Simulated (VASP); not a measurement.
**CaGaSnH: electric field gradients with LDA**

The system is CaGaSnH.

```xyz
4
Lattice="4.3852 0.0219 0.0219 -2.1736 3.7867 0.0080 0.0248 0.0248 4.9679" Properties=species:S:1:pos:R:3 pbc="T T T"
Ca    0.0127    2.5318    0.0127
Ga    0.0153    0.0153    3.0622
Sn    2.2100    1.2880    2.2355
H     0.0239    0.0239    4.7891
```

This cell differs from its parent crystal: equal xy, yz and zx shear strains of +1 %.

```
Program                : VASP 6.6.1
Task                   : electric field gradients
Functional             : LDA
Potentials or basis    : VASP PAW LDA potentials, release 64 (Ca_sv, Ga_d, Sn_d, H)
Cutoff                 : 400 eV
k mesh                 : 8 × 8 × 6
Occupations            : fermi-dirac, width 0.02 eV
Spin                   : no spin polarisation
Dipole correction      : no
Further INCAR settings : ALGO = Normal; EDIFF = 1e-08; NBANDS = 27
```

| Property | Result |
| --- | --- |
| Pressure | -4.3 GPa |
| Largest force | 0.126 eV/Å |
| Band gap on the k mesh | 0.12 eV (least direct gap 0.55 eV) |
| Largest electric field gradient by atom | Ca +8.8; Ga +29.3; Sn -71.3; H +4.1 V/Å² |

Forces in eV/Å, atoms in the order of the input:
```
Ca  -0.003 -0.005 -0.049
Ga   0.006 -0.025 -0.015
Sn   0.003  0.043  0.119
H   -0.007 -0.013 -0.055
```

Stress tensor (GPa, compression positive):
```
-4.39 -0.30 -0.19
-0.30 -4.58 -0.29
-0.19 -0.29 -3.83
```

Levels at points of the mesh, in eV from the valence-band top:
| k point | band 17 | band 18 | band 19 | band 20 | band 21 | band 22 |
| --- | --- | --- | --- | --- | --- | --- |
| (0.00, 0.00, 0.00) | -2.45 | -0.85 | -0.76 | 0.74 | 2.45 | 2.48 |
| (0.50, 0.00, 0.00) | -3.47 | -1.81 | -1.45 | 0.37 | 0.96 | 1.87 |
| (0.00, 0.50, 0.00) | -3.49 | -1.87 | -1.37 | 0.30 | 1.00 | 1.77 |
| (0.50, 0.50, 0.00) | -3.48 | -1.91 | -1.38 | 0.27 | 0.99 | 1.81 |
| (0.00, 0.00, 0.50) | -0.40 | -0.10 | 0.00 | 0.55 | 0.93 | 0.96 |
| (0.50, 0.00, 0.50) | -4.87 | -2.49 | -1.96 | 1.01 | 1.88 | 2.88 |
| (0.00, 0.50, 0.50) | -4.89 | -2.48 | -2.02 | 0.93 | 1.86 | 2.91 |
| (0.50, 0.50, 0.50) | -4.88 | -2.47 | -2.06 | 0.87 | 1.86 | 2.91 |

Electric field gradients, principal values (V/Å²):
| atom | least | middle | greatest (by size) |
| --- | --- | --- | --- |
| 1 Ca | -3.815 | -5.021 | 8.836 |
| 2 Ga | -12.698 | -16.629 | 29.326 |
| 3 Sn | 30.639 | 40.695 | -71.333 |
| 4 H | -2.051 | -2.087 | 4.137 |

Wall time 8.8 min on 1 thread of Intel Xeon 8259CL (shared host), peak memory 0.41 GiB.

Caveat: the cell differs from its parent crystal (equal xy, yz and zx shear strains of +1 %); the cell stands under tension; without QUAD_EFG the Cq values of the log hold for a quadrupole moment of 1 mb, not for the nuclei; spin-orbit coupling is left out, which moves the levels of the heavy elements. A k mesh can miss the band edges.
